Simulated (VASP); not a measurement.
# Al12O in VASP: single point with LDA

Aim: the single point of Al12O with LDA.

Everything below comes from runs of VASP 6.6.1. Logs are shortened: lines on timing, memory, paths and dates and some standing lists are left out, and cuts for length are marked.

## Step 1: The cell of the first run

The cell holds a slab with vacuum, 13 atoms: a = 5.634 Å, b = 5.634 Å, c = 20.032 Å, α = 90.00°, β = 90.00°, γ = 120.00°.

## Step 2: Single point, LDA

Contents of INCAR:

```
PREC = Accurate
ENCUT = 520
EDIFF = 1E-6
ISMEAR = 0
SIGMA = 0.1
LREAL = F
LASPH = T
NELM = 80
ALGO = Normal
ISIF = 2
LWAVE = F
LCHARG = T
LDIPOL = T
IDIPOL = 3
DIPOL = 0.5 0.5 0.327
LELF = T
LVHAR = T
LVACPOTAV = T
NBANDS = 33
```

Contents of KPOINTS:

```
Automatic mesh
0
Gamma
  6 6 1
```

Contents of POSCAR:

```
Al12O
1.0
    5.6336864727      0.0000000000      0.0000000000
   -2.8168432363      4.8789156023      0.0000000000
    0.0000000000      0.0000000000     20.0321727095
Al O
12 1
Direct
    0.3333333333      0.1666666667      0.1996787896
    0.3333333333      0.6666666667      0.1996787896
    0.8333333333      0.1666666667      0.1996787896
    0.8333333333      0.6666666667      0.1996787896
    0.1666666667      0.3333333333      0.3128097176
    0.1666666667      0.8333333333      0.3128097176
    0.6666666667      0.3333333333      0.3128097176
    0.6666666667      0.8333333333      0.3128097176
    0.0000000000      0.0000000000      0.4259234799
    0.0000000000      0.5000000000      0.4259234799
    0.5000000000      0.0000000000      0.4259234799
    0.5000000000      0.5000000000      0.4259234799
    0.0000000000      0.1666666667      0.4932376882
```

Potentials or basis: VASP PAW LDA potentials, release 64 (Al, O).

On the command line:

```bash
$ cat potpaw_LDA.64/Al/POTCAR potpaw_LDA.64/O/POTCAR > POTCAR
$ mpirun -np 1 vasp_std > vasp.out
```

OUTCAR:

```text
PREC = Accurate
   ENCUT = 520
   EDIFF = 1E-6
   ISMEAR = 0
   LREAL = F
   LASPH = T
   NELM = 80
   ISIF = 2

 ion  position               nearest neighbor table
   1  0.333  0.167  0.200-   5 2.79   6 2.79   7 2.79   2 2.82   2 2.82   3 2.82   3 2.82   4 2.82
                             4 2.82
   2  0.333  0.667  0.200-   6 2.79   5 2.79   8 2.79   1 2.82   1 2.82   4 2.82   4 2.82   3 2.82
                             3 2.82
   3  0.833  0.167  0.200-   7 2.79   8 2.79   5 2.79   4 2.82   4 2.82   1 2.82   1 2.82   2 2.82
                             2 2.82
   4  0.833  0.667  0.200-   8 2.79   7 2.79   6 2.79   3 2.82   3 2.82   2 2.82   2 2.82   1 2.82
                             1 2.82
   5  0.167  0.333  0.313-   9 2.79  12 2.79  10 2.79   1 2.79   2 2.79   3 2.79   6 2.82   6 2.82
                             7 2.82   7 2.82   8 2.82   8 2.82
   6  0.167  0.833  0.313-  10 2.79  11 2.79   9 2.79   2 2.79   1 2.79   4 2.79   5 2.82   5 2.82
                             8 2.82   8 2.82   7 2.82   7 2.82
   7  0.667  0.333  0.313-  11 2.79  10 2.79  12 2.79   3 2.79   4 2.79   1 2.79   8 2.82   8 2.82
                             5 2.82   5 2.82   6 2.82   6 2.82
   8  0.667  0.833  0.313-  12 2.79   9 2.79  11 2.79   4 2.79   3 2.79   2 2.79   7 2.82   7 2.82
                             6 2.82   6 2.82   5 2.82   5 2.82
   9  0.000  0.000  0.426-  13 1.64   5 2.79   8 2.79   6 2.79  10 2.82  10 2.82  11 2.82  11 2.82
                            12 2.82  12 2.82
  10  0.000  0.500  0.426-  13 2.31   6 2.79   7 2.79   5 2.79   9 2.82   9 2.82  12 2.82  12 2.82
                            11 2.82  11 2.82
  11  0.500  0.000  0.426-   7 2.79   6 2.79   8 2.79  12 2.82  12 2.82   9 2.82   9 2.82  10 2.82
                            10 2.82
  12  0.500  0.500  0.426-   8 2.79   5 2.79   7 2.79  11 2.82  11 2.82  10 2.82  10 2.82   9 2.82
                             9 2.82
  13  0.000  0.167  0.493-   9 1.64  10 2.31

  LATTYP: Found a hexagonal cell.
 ALAT       =     5.6336864727
 C/A-ratio  =     3.5557840868

  Lattice vectors:

 A1 = (   5.6336864727,   0.0000000000,   0.0000000000)
 A2 = (  -2.8168432363,   4.8789156023,   0.0000000000)
 A3 = (   0.0000000000,   0.0000000000,  20.0321727095)

Analysis of symmetry for initial positions (statically):
=====================================================================
 Subroutine PRICEL returns:
 Original cell was already a primitive cell.

 Routine SETGRP: Setting up the symmetry group for a
 hexagonal supercell.

 Subroutine GETGRP returns: Found  1 space group operations
 (whereof  1 operations were pure point group operations)
 out of a pool of 24 trial point group operations.

The static configuration has the point symmetry C_1 .

Analysis of symmetry for dynamics (positions and initial velocities):
=====================================================================
 Subroutine PRICEL returns:
 Original cell was already a primitive cell.

 Routine SETGRP: Setting up the symmetry group for a
 hexagonal supercell.

 Subroutine GETGRP returns: Found  1 space group operations
 (whereof  1 operations were pure point group operations)
 out of a pool of 24 trial point group operations.

The dynamic configuration has the point symmetry C_1 .

 Subroutine INISYM returns: Found  1 space group operations
 (whereof  1 operations are pure point group operations),
 and found     1 'primitive' translations

----------------------------------------------------------------------------------------

                                     Primitive cell

  volume of cell :     550.6099

  direct lattice vectors                    reciprocal lattice vectors
     5.633686473  0.000000000  0.000000000     0.177503666  0.102481789  0.000000000
    -2.816843236  4.878915602  0.000000000     0.000000000  0.204963578  0.000000000
     0.000000000  0.000000000 20.032172709     0.000000000  0.000000000  0.049919697

  length of vectors
     5.633686473  5.633686473 20.032172709     0.204963578  0.204963578  0.049919697

  position of ions in fractional coordinates (direct lattice)
     0.333333333  0.166666667  0.199678790
     0.333333333  0.666666667  0.199678790
     0.833333333  0.166666667  0.199678790
     0.833333333  0.666666667  0.199678790
     0.166666667  0.333333333  0.312809718
     0.166666667  0.833333333  0.312809718
[... 41 lines left out ...]

  Shift w.r.t. Gamma in fractional coordinates (k-lattice)
     0.000000000  0.000000000  0.000000000

 Subroutine IBZKPT returns following result:
 ===========================================

 Found     20 irreducible k-points:

 Following reciprocal coordinates:
            Coordinates               Weight
  0.000000  0.000000  0.000000      1.000000
  0.166667 -0.000000  0.000000      2.000000
  0.000000  0.166667  0.000000      2.000000
 -0.166667  0.166667  0.000000      2.000000
  0.333333 -0.000000  0.000000      2.000000
  0.000000  0.333333  0.000000      2.000000
[... 12 lines left out ...]
  0.500000 -0.166667  0.000000      2.000000
  0.333333  0.333333  0.000000      2.000000
   k-points           NKPTS =     20   k-points in BZ     NKDIM =     20   number of bands    NBANDS=     33
   number of dos      NEDOS =    301   number of ions     NIONS =     13
   total plane-waves  NPLWV = 264600
   dimension x,y,z NGX =    42 NGY =   42 NGZ =  150
   dimension x,y,z NGXF=    84 NGYF=   84 NGZF=  300
   ions per type =              12   1
   NGX,Y,Z   is equivalent  to a cutoff of  12.39, 12.39, 12.45 a.u.
   NGXF,Y,Z  is equivalent  to a cutoff of  24.79, 24.79, 24.90 a.u.
 SYSTEM =  unknown system
   PREC   = accura    normal or accurate (medium, high low for compatibility)
   ISTART =      0    job   : 0-new  1-cont  2-samecut
   ICHARG =      2    charge: 1-file 2-atom 10-const
   ISPIN  =      1    spin polarized calculation?
   LNONCOLLINEAR =      F non collinear calculations
   LSORBIT =      F    spin-orbit coupling
   LASPH  =      T    aspherical Exc in radial PAW
   ENCUT  =  520.0 eV  38.22 Ry    6.18 a.u.  10.47 10.47 37.25*2*pi/ulx,y,z
   NELM   =     80;   NELMIN=  2; NELMDL= -5     # of ELM steps
   EDIFF  = 0.1E-05   stopping-criterion for ELM
   LREAL  =      F    real-space projection
   EDIFFG = 0.1E-04   stopping-criterion for IOM
   NSW    =      0    number of steps for IOM
   IBRION =     -1    ionic relax: 0-MD 1-quasi-New 2-CG
   NFREE  =      0    steps in history (QN), initial steepest desc. (CG)
   ISIF   =      2    stress and relaxation
   ISYM   =      2    0-nonsym 1-usesym 2-fastsym
   POTIM  = 0.5000    time-step for ionic-motion
   TEBEG  =    0.0;   TEEND  =   0.0 temperature during run
   PSTRESS=    0.0 pullay stress
   NELECT =      42.0000    total number of electrons
   NUPDOWN=      -1.0000    fix difference up-down
   EMIN   =  10.00;   EMAX   =-10.00  energy-range for DOS
   EFERMI =   0.00;   METHOD = LEGACY
   ISMEAR =     0;   SIGMA  =   0.10  broadening in eV -4-tet -1-fermi 0-gaus
   EFERMI_NEDOS =   21; number of points for ismear=-14 and -15
   IALGO  =     38    algorithm
   IMIX   =      4    mixing-type and parameters
     AMIX     =   0.40;   BMIX     =  1.00
     AMIX_MAG =   1.60;   BMIX_MAG =  1.00
  volume/ion in A,a.u.               =      42.35       285.82
  Fermi-wavevector in a.u.,A,eV,Ry     =   0.694294  1.312025  6.558604  0.482044
  Thomas-Fermi vector in A             =   1.776747
   LORBIT       =      0    0 simple, 1 ext, 2 COOP (PROOUT), +10 PAW based schemes
   GGA     = CA    functional components
   LHFCALC =     F    Hartree Fock is set to
   AEXX    =    0.0000 exact exchange contribution
   IVDW    =     0    specifies the selected vdW correction
   LEPSILON=     F    determine dielectric tensor
   LRPA    =     F    only Hartree local field effects (RPA)
 non-spin polarized calculation
 Gauss-broadening in eV      SIGMA  =   0.10
  energy-cutoff  :      520.00
  volume of cell :      550.61
 maximum number of plane-waves:     14919
 NGX is ok and might be reduce to    42

 dipolmoment           0.000000      0.000000     -0.137296 electrons x Angstroem

 number of electron      42.0000000 magnetization

 dipolmoment           0.000000      0.000000      0.221190 electrons x Angstroem

 Free energy of the ion-electron system (eV)
  ---------------------------------------------------
  ext. energy  EPLUGINS =         0.00000000
  ---------------------------------------------------
  free energy    TOTEN  =       -55.08965165 eV

  energy without entropy =      -55.06807521  energy(sigma->0) =      -55.07886343

 E-fermi :  -0.1631     XC(G=0):  -4.6388

 val. band max:       -0.1707841489   @ k =   0.3333  -0.0000   0.0000
 cond. band min:      -0.1611674707   @ k =   0.5000  -0.0000   0.0000
 fundamental gap:      0.0096166781
 Fermi energy:        -0.1631155016

 k-point     1 :       0.0000    0.0000    0.0000
  band No.  band energies     occupation
      1     -17.8338      2.00000
      2     -10.9946      2.00000
      3      -9.1196      2.00000
      4      -6.2415      2.00000
      5      -5.2723      2.00000
      6      -5.2011      2.00000
[... 709 lines left out ...]
     32       3.2837      0.00000
     33       3.3798      0.00000

------------------------ aborting loop because EDIFF is reached ----------------------------------------

  FORCE on cell =-STRESS in cart. coord.  units (eV):
  Direction    XX          YY          ZZ          XY          YZ          ZX
  --------------------------------------------------------------------------------------
  -------------------------------------------------------------------------------------
  Total       -3.6039585     -3.6135226      1.7475539      0.5023773      2.9020021     -2.6354667
  in kB      -10.4868807    -10.5147105      5.0850723      1.4618288      8.4443121     -7.6687411
  external PRESSURE =      -5.3055063 kB  Pullay stress =       0.0000000 kB

 VOLUME and BASIS-vectors are now :
 -----------------------------------------------------------------------------
  energy-cutoff  :      520.00
  volume of cell :      550.61
      direct lattice vectors                 reciprocal lattice vectors
     5.633686473  0.000000000  0.000000000     0.177503666  0.102481789  0.000000000
    -2.816843236  4.878915602  0.000000000     0.000000000  0.204963578  0.000000000
     0.000000000  0.000000000 20.032172709     0.000000000  0.000000000  0.049919697

 POSITION                                       TOTAL-FORCE (eV/Angst)
 -----------------------------------------------------------------------------------
      1.40842      0.81315      4.00000         0.015092      0.009748     -0.117274
     -0.00000      3.25261      4.00000         0.028480     -0.036923     -0.142801
      4.22526      0.81315      4.00000        -0.057691     -0.006292     -0.057547
      2.81684      3.25261      4.00000         0.035687      0.020788     -0.174880
      0.00000      1.62631      6.26626         0.075228      0.058081      0.172313
     -1.40842      4.06576      6.26626         0.004565      0.069586     -0.010039
      2.81684      1.62631      6.26626         0.028724      0.003976      0.023224
      1.40842      4.06576      6.26626         0.034944      0.031589      0.136559
      0.00000      0.00000      8.53217         0.957931     -1.594793     -1.264947
     -1.40842      2.43946      8.53217         0.485040     -0.655446      1.082419
      2.81684      0.00000      8.53217        -0.070595     -0.251460      0.074838
      1.40842      2.43946      8.53217         0.103572     -0.033030      0.080857
     -0.46947      0.81315      9.88062        -1.640976      2.384177      0.197278
 -----------------------------------------------------------------------------------
    total drift:                               -0.000052      0.000341     -0.000218

  FREE ENERGIE OF THE ION-ELECTRON SYSTEM (eV)
  ---------------------------------------------------
  free  energy   TOTEN  =       -55.0896516495 eV

  energy  without entropy=      -55.0680752102  energy(sigma->0) =      -55.07886343

 vacuum level on the upper side and lower side of the slab         5.400         3.944
```

Wall time 7.7 min (1 thread of Intel Xeon 6975P-C (Granite Rapids), shared host); peak memory 0.59 GiB.

Results:

* Free energy: -55.0897 eV
* Largest force: 2.901 eV/Å
* Band gap on the k mesh: zero (bands 21 and 22 overlap by 0.65 eV)

Forces on the atoms (eV/Å):
```
Al   0.015  0.010 -0.117
Al   0.028 -0.037 -0.143
Al  -0.058 -0.006 -0.058
Al   0.036  0.021 -0.175
Al   0.075  0.058  0.172
Al   0.005  0.070 -0.010
Al   0.029  0.004  0.023
Al   0.035  0.032  0.137
Al   0.958 -1.595 -1.265
Al   0.485 -0.655  1.082
Al  -0.071 -0.251  0.075
Al   0.104 -0.033  0.081
O   -1.641  2.384  0.197
```
